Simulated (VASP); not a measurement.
# Si2N (P6/mmm) in VASP: notebook

The runs below take Si2N through single point, relaxation of cell and atoms, with PBE.

Program: VASP 6.6.1. These are calculated values, not measurements. Logs are shortened: lines on timing, memory, paths and dates and some standing lists are left out, and cuts for length are marked.

## Step 1: The cell of the first run

Symmetry: P6/mmm, No. 191, hexagonal system. The conventional cell has a = 4.324 Å, b = 4.324 Å, c = 6.916 Å, α = 90.00°, β = 90.00°, γ = 120.00°. Within 3.3 Å of Si (site symmetry -6m2) lie 9 Si at 2.50 to 3.08 Å and 3 N at 2.50 Å. Within 2.2 Å of Si (site symmetry 6mm) lie 2 N at 1.65 to 1.81 Å. N (site symmetry 6/mmm) has 2 Si at 1.65 Å within 2.2 Å. N (site symmetry 6/mmm) has 2 Si at 1.81 Å within 2.4 Å.

The cell was generated, and may not be a known phase.

## Step 2: Single point, PBE

INCAR reads:

```
PREC = Accurate
ENCUT = 600
EDIFF = 1E-6
ISMEAR = 0
SIGMA = 0.2
LREAL = False
LASPH = True
NELM = 120
ALGO = Normal
ISIF = 2
LWAVE = False
LCHARG = False
GGA = PE
NBANDS = 22
GGA_COMPAT = False
```

KPOINTS reads:

```
Automatic mesh
0
Gamma
  5 5 3
```

POSCAR reads:

```
Si2N
1.0
    4.3242206187     -0.0000000030      0.0000000000
   -2.1621103068      3.7448849089      0.0000000000
    0.0000000000      0.0000000000      6.9157976597
Si N
4 2
Direct
    0.3333333333      0.6666666667      0.0000000000
    0.6666666667      0.3333333333      0.0000000000
    0.0000000000      0.0000000000      0.7387605425
    0.0000000000      0.0000000000      0.2612394575
    0.0000000000      0.0000000000      0.5000000000
    0.0000000000      0.0000000000      0.0000000000
```

Potentials or basis: VASP PAW PBE potentials, release 64 (Si, N).

Command:

```
$ cat potpaw_PBE.64/Si/POTCAR potpaw_PBE.64/N/POTCAR > POTCAR
$ mpirun -np 1 vasp_std > vasp.out
```

OUTCAR:

```text
PREC = Accurate
   ENCUT = 600
   EDIFF = 1E-6
   ISMEAR = 0
   LREAL = False
   LASPH = True
   NELM = 120
   ISIF = 2
   GGA = PE

 ion  position               nearest neighbor table
   1  0.333  0.667  0.000-   2 2.50   2 2.50   2 2.50   4 3.08   3 3.08   4 3.08   3 3.08   4 3.08
                             3 3.08
   2  0.667  0.333  0.000-   1 2.50   1 2.50   1 2.50   4 3.08   3 3.08   3 3.08   4 3.08   3 3.08
                             4 3.08
   3  0.000  0.000  0.739-   5 1.65   6 1.81   1 3.08   2 3.08   2 3.08   1 3.08   2 3.08   1 3.08

   4  0.000  0.000  0.261-   5 1.65   6 1.81   1 3.08   2 3.08   2 3.08   1 3.08   2 3.08   1 3.08

   5  0.000  0.000  0.500-   3 1.65   4 1.65
   6  0.000  0.000  0.000-   3 1.81   4 1.81

  LATTYP: Found a hexagonal cell.
 ALAT       =     4.3242206187
 C/A-ratio  =     1.5993165635

  Lattice vectors:

 A1 = (   4.3242206187,  -0.0000000030,   0.0000000000)
 A2 = (  -2.1621103068,   3.7448849089,   0.0000000000)
 A3 = (   0.0000000000,   0.0000000000,   6.9157976597)

Analysis of symmetry for initial positions (statically):
=====================================================================
 Subroutine PRICEL returns:
 Original cell was already a primitive cell.

 Routine SETGRP: Setting up the symmetry group for a
 hexagonal supercell.

 Subroutine GETGRP returns: Found 24 space group operations
 (whereof 24 operations were pure point group operations)
 out of a pool of 24 trial point group operations.

The static configuration has the point symmetry D_6h.

Analysis of symmetry for dynamics (positions and initial velocities):
=====================================================================
 Subroutine PRICEL returns:
 Original cell was already a primitive cell.

 Routine SETGRP: Setting up the symmetry group for a
 hexagonal supercell.

 Subroutine GETGRP returns: Found 24 space group operations
 (whereof 24 operations were pure point group operations)
 out of a pool of 24 trial point group operations.

The dynamic configuration has the point symmetry D_6h.

 Subroutine INISYM returns: Found 24 space group operations
 (whereof 24 operations are pure point group operations),
 and found     1 'primitive' translations

----------------------------------------------------------------------------------------

                                     Primitive cell

  volume of cell :     111.9924

  direct lattice vectors                    reciprocal lattice vectors
     4.324220619 -0.000000003  0.000000000     0.231255546  0.133515452  0.000000000
    -2.162110307  3.744884909  0.000000000     0.000000000  0.267030903  0.000000000
     0.000000000  0.000000000  6.915797660     0.000000000  0.000000000  0.144596480

  length of vectors
     4.324220619  4.324220619  6.915797660     0.267030903  0.267030903  0.144596480

  position of ions in fractional coordinates (direct lattice)
     0.333333333  0.666666667  0.000000000
     0.666666667  0.333333333  0.000000000
     0.000000000  0.000000000  0.738760543
     0.000000000  0.000000000  0.261239457
     0.000000000  0.000000000  0.500000000
     0.000000000  0.000000000  0.000000000

  ion indices of the primitive-cell ions
   primitive index   ion index
                 1           1
                 2           2
                 3           3
                 4           4
                 5           5
                 6           6

----------------------------------------------------------------------------------------

 KPOINTS: Automatic mesh

Automatic generation of k-mesh.
 Grid dimensions read from file:
 generate k-points for:    5    5    3

 Generating k-lattice:

  Cartesian coordinates                     Fractional coordinates (reciprocal lattice)
     0.046251109  0.026703090  0.000000000     0.200000000  0.000000000  0.000000000
     0.000000000  0.053406181  0.000000000     0.000000000  0.200000000  0.000000000
     0.000000000  0.000000000  0.048198827     0.000000000  0.000000000  0.333333333

  Length of vectors
     0.053406181  0.053406181  0.048198827

  Shift w.r.t. Gamma in fractional coordinates (k-lattice)
     0.000000000  0.000000000  0.000000000

 Subroutine IBZKPT returns following result:
 ===========================================

 Found     10 irreducible k-points:

 Following reciprocal coordinates:
            Coordinates               Weight
  0.000000  0.000000  0.000000      1.000000
  0.200000  0.000000  0.000000      6.000000
  0.400000  0.000000  0.000000      6.000000
  0.200000  0.200000  0.000000      6.000000
  0.400000  0.200000  0.000000      6.000000
  0.000000  0.000000  0.333333      2.000000
  0.200000  0.000000  0.333333     12.000000
  0.400000  0.000000  0.333333     12.000000
  0.200000  0.200000  0.333333     12.000000
  0.400000  0.200000  0.333333     12.000000
   k-points           NKPTS =     10   k-points in BZ     NKDIM =     10   number of bands    NBANDS=     22
[... 77 lines left out ...]
      3      -6.0536      2.00000
      4      -4.3182      2.00000
      5      -2.6130      2.00000
      6      -1.3267      2.00000
[... 14 lines left out ...]
     21       9.3141      0.00000
     22       9.6818      0.00000

 k-point     2 :       0.2000    0.0000    0.0000
  band No.  band energies     occupation
      1     -12.6841      2.00000
      2     -11.0737      2.00000
      3      -5.9252      2.00000
      4      -4.9980      2.00000
      5      -2.5802      2.00000
      6      -1.8147      2.00000
[... 14 lines left out ...]
     21      10.2776      0.00000
     22      10.7346      0.00000

 k-point     3 :       0.4000    0.0000    0.0000
  band No.  band energies     occupation
      1     -12.4590      2.00000
      2     -11.0326      2.00000
      3      -5.8370      2.00000
      4      -5.6958      2.00000
      5      -2.5189      2.00000
      6      -2.3384      2.00000
[... 14 lines left out ...]
     21      10.1721      0.00000
     22      10.1954      0.00000

 k-point     4 :       0.2000    0.2000    0.0000
  band No.  band energies     occupation
      1     -12.5055      2.00000
      2     -11.0409      2.00000
      3      -5.7431      2.00000
      4      -5.5238      2.00000
      5      -3.4644      2.00000
      6      -2.5321      2.00000
[... 14 lines left out ...]
     21       9.0275      0.00000
     22      11.0239      0.00000

 k-point     5 :       0.4000    0.2000    0.0000
  band No.  band energies     occupation
      1     -12.3870      2.00000
      2     -11.0192      2.00000
      3      -5.6761      2.00000
      4      -5.6216      2.00000
      5      -4.3173      2.00000
      6      -2.4986      2.00000
[... 14 lines left out ...]
     21       9.2244      0.00000
     22      11.6662      0.00000

 k-point     6 :       0.0000    0.0000    0.3333
  band No.  band energies     occupation
      1     -12.7618      2.00000
      2     -11.2229      2.00000
      3      -5.4211      2.00000
      4      -4.3847      2.00000
      5      -3.5411      2.00000
      6      -1.2987      2.00000
[... 14 lines left out ...]
     21       9.4905      0.00000
     22       9.4905      0.00000

 k-point     7 :       0.2000    0.0000    0.3333
  band No.  band energies     occupation
      1     -12.6322      2.00000
      2     -11.1992      2.00000
      3      -5.3101      2.00000
      4      -4.9805      2.00000
      5      -3.5874      2.00000
      6      -1.7922      2.00000
[... 14 lines left out ...]
     21      10.5858      0.00000
     22      10.6878      0.00000

 k-point     8 :       0.4000    0.0000    0.3333
  band No.  band energies     occupation
      1     -12.4003      2.00000
      2     -11.1595      2.00000
      3      -5.8311      2.00000
      4      -5.0607      2.00000
      5      -3.5208      2.00000
      6      -2.3193      2.00000
[... 14 lines left out ...]
     21      10.1112      0.00000
     22      10.3610      0.00000

 k-point     9 :       0.2000    0.2000    0.3333
  band No.  band energies     occupation
      1     -12.4483      2.00000
      2     -11.1673      2.00000
      3      -5.5262      2.00000
      4      -5.0997      2.00000
      5      -3.5255      2.00000
      6      -3.4531      2.00000
[... 14 lines left out ...]
     21       9.0649      0.00000
     22      10.9358      0.00000

 k-point    10 :       0.4000    0.2000    0.3333
  band No.  band energies     occupation
      1     -12.3256      2.00000
      2     -11.1470      2.00000
      3      -5.6680      2.00000
      4      -4.9904      2.00000
      5      -4.3090      2.00000
      6      -3.4684      2.00000
[... 14 lines left out ...]
     21       9.9096      0.00000
     22      11.4076      0.00000

------------------------ aborting loop because EDIFF is reached ----------------------------------------

  FORCE on cell =-STRESS in cart. coord.  units (eV):
  Direction    XX          YY          ZZ          XY          YZ          ZX
  --------------------------------------------------------------------------------------
  -------------------------------------------------------------------------------------
  Total        0.0000094      0.0000094      0.2704758     -0.0000000      0.0000000      0.0000000
  in kB        0.0001346      0.0001346      3.8694608     -0.0000000      0.0000000      0.0000000
  external PRESSURE =       1.2899100 kB  Pullay stress =       0.0000000 kB

 VOLUME and BASIS-vectors are now :
 -----------------------------------------------------------------------------
  energy-cutoff  :      600.00
  volume of cell :      111.99
      direct lattice vectors                 reciprocal lattice vectors
     4.324220619 -0.000000003  0.000000000     0.231255546  0.133515452  0.000000000
    -2.162110307  3.744884909  0.000000000     0.000000000  0.267030903  0.000000000
     0.000000000  0.000000000  6.915797660     0.000000000  0.000000000  0.144596480

 POSITION                                       TOTAL-FORCE (eV/Angst)
 -----------------------------------------------------------------------------------
      0.00000      2.49659      0.00000        -0.000000     -0.000000      0.000000
      2.16211      1.24829      0.00000         0.000000      0.000000      0.000000
      0.00000      0.00000      5.10912        -0.000000      0.000000      0.003097
      0.00000      0.00000      1.80668        -0.000000      0.000000     -0.003097
      0.00000      0.00000      3.45790        -0.000000      0.000000      0.000000
      0.00000      0.00000      0.00000        -0.000000      0.000000      0.000000
 -----------------------------------------------------------------------------------
    total drift:                                0.000000     -0.000000      0.000000

  FREE ENERGIE OF THE ION-ELECTRON SYSTEM (eV)
  ---------------------------------------------------
  free  energy   TOTEN  =       -32.6987117575 eV

  energy  without entropy=      -32.6380158004  energy(sigma->0) =      -32.66836378
```

It used 33 s of CPU time on 1 thread of Intel Xeon 8481C, on a shared host.

Results:

```yaml
Free_energy: -32.6987 eV
Pressure: 0.1 GPa
Largest_force: 0.003 eV/Å
Band_gap_on_the_k_mesh: zero (bands 13 and 14 overlap by 1.66 eV)
```

Forces on the atoms (eV/Å):
```
Si   0.000  0.000  0.000
Si   0.000  0.000  0.000
Si   0.000  0.000  0.003
Si   0.000  0.000 -0.003
N    0.000  0.000  0.000
N    0.000  0.000  0.000
```

## Step 3: Relaxation of cell and atoms, PBE

This run uses another cell than the first one, of 15.54 Å³/atom.

INCAR reads:

```
SYSTEM = Si2N
ALGO = Normal ; EDIFF = 1E-7
EDIFFG = -0.08 ; ENCUT = 600
GGA = PE ; GGA_COMPAT = .False.
IBRION = 2 ; ISIF = 3
ISMEAR = 0 ; LASPH = .True.
LCHARG = .False. ; LREAL = .False.
LWAVE = .False. ; NELM = 120
NELMIN = 4 ; NSW = 36
PREC = Accurate ; SIGMA = 0.2
```

KPOINTS reads:

```
k-points
0
Gamma
  5 5 3
  0 0 0
```

POSCAR reads:

```
Si2N
1.0
    4.2006192500      0.0000000000      0.0000000000
   -2.1003096200      3.6378429800      0.0000000000
    0.0000000000      0.0000000000      6.0999299100
Si N
4 2
Direct
    0.3333333300      0.6666666700      0.0000000000
    0.6666666700      0.3333333300      0.0000000000
    0.0000000000      0.0000000000      0.7622261500
    0.0000000000      0.0000000000      0.2377738500
    0.0000000000      0.0000000000      0.5000000000
    0.0000000000      0.0000000000      0.0000000000
```

Potentials or basis: VASP PAW PBE potentials, release 64 (Si, N).

Command:

```
$ cat potpaw_PBE.64/Si/POTCAR potpaw_PBE.64/N/POTCAR > POTCAR
$ mpirun -np 1 vasp_std > vasp.out
```

Run time: 9.1 min. Hardware: 1 thread of Intel Xeon (Emerald Rapids), shared host; peak memory 0.24 GiB.

The run converged. Its results:

| Property | Result |
| --- | --- |
| Free energy | -32.6898 eV |
| Relaxed volume | 18.57 Å³/atom |
| Relaxed cell | a = 4.299 Å, b = 4.299 Å, c = 6.961 Å, α = 90.00°, β = 90.00°, γ = 120.00° |
| Space group after relaxing (to 0.1 Å) | P6/mmm (No. 191) |
| Pressure after relaxing | 0.2 GPa |
| Largest force after relaxing | 0.012 eV/Å |
| Band gap on the k mesh | zero (bands 13 and 14 overlap by 1.52 eV) |

Forces on the atoms (eV/Å):
```
Si   0.000  0.000  0.000
Si   0.000  0.000  0.000
Si   0.000  0.000 -0.012
Si   0.000  0.000  0.012
N    0.000  0.000  0.000
N    0.000  0.000  0.000
```

Stress tensor (GPa, compression positive):
```
 0.32  0.00  0.00
 0.00  0.32  0.00
 0.00  0.00 -0.18
```

Final structure:
```yaml
crystal:
  lattice:
    - [4.29948, 0.00000, 0.00000]
    - [-2.14974, 3.72346, 0.00000]
    - [0.00000, 0.00000, 6.96069]
  atoms:
    - { symbol: Si, position: [0.33333, 0.66667, 0.00000] }
    - { symbol: Si, position: [0.66667, 0.33333, 0.00000] }
    - { symbol: Si, position: [0.00000, 0.00000, 0.73752] }
    - { symbol: Si, position: [0.00000, 0.00000, 0.26248] }
    - { symbol: N, position: [0.00000, 0.00000, 0.50000] }
    - { symbol: N, position: [0.00000, 0.00000, 0.00000] }
```

Levels at points of the mesh, in eV from the Fermi level:
```csv
k point,band 10,band 11,band 12,band 13,band 14,band 15,band 16,band 17
"(0.00, 0.00, 0.00)",-2.40,-2.38,-2.38,-1.78,-1.32,1.25,1.25,4.17
```

Caveat: the volume moved by over 15 % at a fixed basis, so the end points are rough.

## Step 4: Single point, PBE

INCAR reads:

```
PREC = Accurate
ENCUT = 600
EDIFF = 1E-6
ISMEAR = 0
SIGMA = 0.2
LREAL = False
LASPH = True
NELM = 120
ALGO = Normal
ISIF = 2
LWAVE = False
LCHARG = True
GGA = PE
LELF = True
LVHAR = True
NBANDS = 14
GGA_COMPAT = False
```

KPOINTS reads:

```
Automatic mesh
0
Gamma
  5 5 8
```

POSCAR reads:

```
Si2N
1.0
    4.2570948161      0.0000000030      0.0000000000
   -2.1285474106      3.6867522556      0.0000000000
    0.0000000000      0.0000000000      2.4215846406
Si N
2 1
Direct
    0.3333333333      0.6666666667      0.5000000000
    0.6666666667      0.3333333333      0.5000000000
    0.0000000000      0.0000000000      0.0000000000
```

Command:

```
$ cat potpaw_PBE.64/Si/POTCAR potpaw_PBE.64/N/POTCAR > POTCAR
$ mpirun -np 1 vasp_std > vasp.out
```

Wall time 18 s (1 thread of Intel Xeon 8481C, shared host); peak memory 0.16 GiB.

It converged, with:

```yaml
Free_energy: -14.4075 eV
Pressure: 0.0 GPa
Band_gap_on_the_k_mesh: zero (an odd number of electrons rules out a gap without spin polarisation)
```

Stress tensor (GPa, compression positive):
```
 0.02  0.00  0.00
 0.00  0.02  0.00
 0.00  0.00 -0.12
```

Levels at points of the mesh, in eV from the Fermi level:
| k point | band 4 | band 5 | band 6 | band 7 | band 8 | band 9 | band 10 | band 11 |
| --- | --- | --- | --- | --- | --- | --- | --- | --- |
| (0.00, 0.00, 0.00) | -4.12 | -4.12 | -3.62 | -3.62 | 1.67 | 6.50 | 6.50 | 8.62 |
| (0.00, 0.00, 0.50) | -1.69 | -1.33 | -1.33 | -0.15 | 0.48 | 0.48 | 3.49 | 4.36 |

Caveat: an odd number of electrons without spin polarisation forces a metal; a magnetic or distorted state may lie lower.

## Step 5: Relaxation of cell and atoms, PBE

INCAR reads:

```
SYSTEM = Si2N
PREC = Accurate
ENCUT = 600
EDIFF = 1E-7
ISMEAR = 0
SIGMA = 0.2
LREAL = .FALSE.
LASPH = .TRUE.
NELM = 120
ALGO = Normal
ISIF = 3
LWAVE = .FALSE.
LCHARG = .FALSE.
GGA = PE
IBRION = 2
NSW = 36
EDIFFG = -0.08
GGA_COMPAT = .FALSE.
NELMIN = 4
```

KPOINTS reads:

```
regular mesh
0
G
  6 6 6
  0 0 0
```

POSCAR reads:

```
Si2N
1.0
    4.1428151300      0.0000000000      0.0000000000
   -2.0714075600      3.5877831400      0.0000000000
    0.0000000000      0.0000000000      3.3662079500
Si N
2 1
Direct
    0.3333333300      0.6666666700      0.0000000000
    0.6666666700      0.3333333300      0.0000000000
    0.0000000000      0.0000000000      0.0000000000
```

Command:

```
$ cat potpaw_PBE.64/Si/POTCAR potpaw_PBE.64/N/POTCAR > POTCAR
$ mpirun -np 1 vasp_std > vasp.out
```

It took 2 min on 1 thread of Intel Xeon 8481C, shared host; peak memory 0.19 GiB.

It converged, with:

```yaml
Free_energy: -15.4449 eV
Relaxed_volume: 12.23 Å³/atom
Relaxed_cell: a = 4.056 Å, b = 4.056 Å, c = 2.575 Å, α = 90.00°, β = 90.00°, γ = 120.00°
Space_group_after_relaxing_to_0.1_Å: P6/mmm (No. 191)
Energy_gained_by_relaxing: 236.9 meV/atom
Ionic_steps: 12
Pressure_after_relaxing: 0.1 GPa
Band_gap_on_the_k_mesh: zero (an odd number of electrons rules out a gap without spin polarisation)
```

Stress tensor (GPa, compression positive):
```
 0.50  0.00  0.00
 0.00  0.50  0.00
 0.00  0.00 -0.66
```

Step by step:
```
step  energy change (eV)  largest force (eV/Å)  pressure (GPa)  volume (Å³)
   1              0.0000                0.0000          -10.67        50.03
   2             -0.2232                0.0000            2.55        42.41
   3             -0.2418                0.0000           -1.10        43.84
   4             -0.3859                0.0000            0.11        41.19
   5             -0.4622                0.0000            2.17        39.03
   6             -0.5701                0.0000           10.82        34.75
   7             -0.6508                0.0000            8.79        34.66
   8             -0.6592                0.0000            8.46        34.61
   9             -0.6600                0.0000            8.40        34.59
  10             -0.6922                0.0000            4.93        35.39
  11             -0.7102                0.0000           -0.59        36.91
  12             -0.7107                0.0000            0.12        36.70
```

Final structure:
```yaml
crystal:
  lattice:
    - [4.05628, 0.00000, 0.00000]
    - [-2.02814, 3.51284, 0.00000]
    - [0.00000, 0.00000, 2.57547]
  atoms:
    - { symbol: Si, position: [0.33333, 0.66667, 0.00000] }
    - { symbol: Si, position: [0.66667, 0.33333, 0.00000] }
    - { symbol: N, position: [0.00000, 0.00000, 0.00000] }
```

Levels at points of the mesh, in eV from the Fermi level:
```
           k point  band 4  band 5  band 6  band 7  band 8  band 9  band 10
(0.00, 0.00, 0.00)   -4.84   -3.46   -3.46   -2.85    0.84    8.07     8.20
(0.50, 0.00, 0.00)   -6.78   -0.11    1.08    1.15    2.40    6.46     7.27
(0.00, 0.00, 0.50)   -3.41   -3.41   -0.90   -0.56   -0.56    1.13     3.72
(0.50, 0.00, 0.50)   -4.65   -4.64   -3.61   -1.23    2.05    2.96     3.42
```

Caveat: the volume moved by over 15 % at a fixed basis, so the end points are rough; an odd number of electrons without spin polarisation forces a metal; a magnetic or distorted state may lie lower.

## Step 6: Summary

```csv
task,cell,k mesh,gap on the mesh (eV),pressure (GPa),relaxed volume (Å³/atom)
single point,"a = 4.324, b = 4.324, c = 6.916 Å, angles 90.0, 90.0, 120.0°, 6 atoms, atomic positions A",5 × 5 × 3,none,0.1,-
relaxation of cell and atoms,"relaxed from a = 4.201, b = 4.201, c = 6.100 Å, angles 90.0, 90.0, 120.0°, 6 atoms, atomic positions B",5 × 5 × 3,none,0.2,18.57
single point,"a = 4.257, b = 4.257, c = 2.422 Å, angles 90.0, 90.0, 120.0°, 3 atoms, atomic positions C",5 × 5 × 8,none,0.0,-
relaxation of cell and atoms,"relaxed from a = 4.143, b = 4.143, c = 3.366 Å, angles 90.0, 90.0, 120.0°, 3 atoms, atomic positions D",6 × 6 × 6,none,0.1,12.23
```

Alike in all rows: level PBE; potentials or basis VASP PAW PBE potentials, release 64 (Si, N); no spin polarisation; cutoff (eV) 600; smearing gaussian 0.2 eV.

Caveats: the volume moved by over 15 % at a fixed basis, so the end points are rough (at least some runs); an odd number of electrons without spin polarisation forces a metal (at least some runs); a magnetic or distorted state may lie lower (at least some runs).

Total energies depend on the potentials used, so only differences within one code and one set of settings carry meaning.
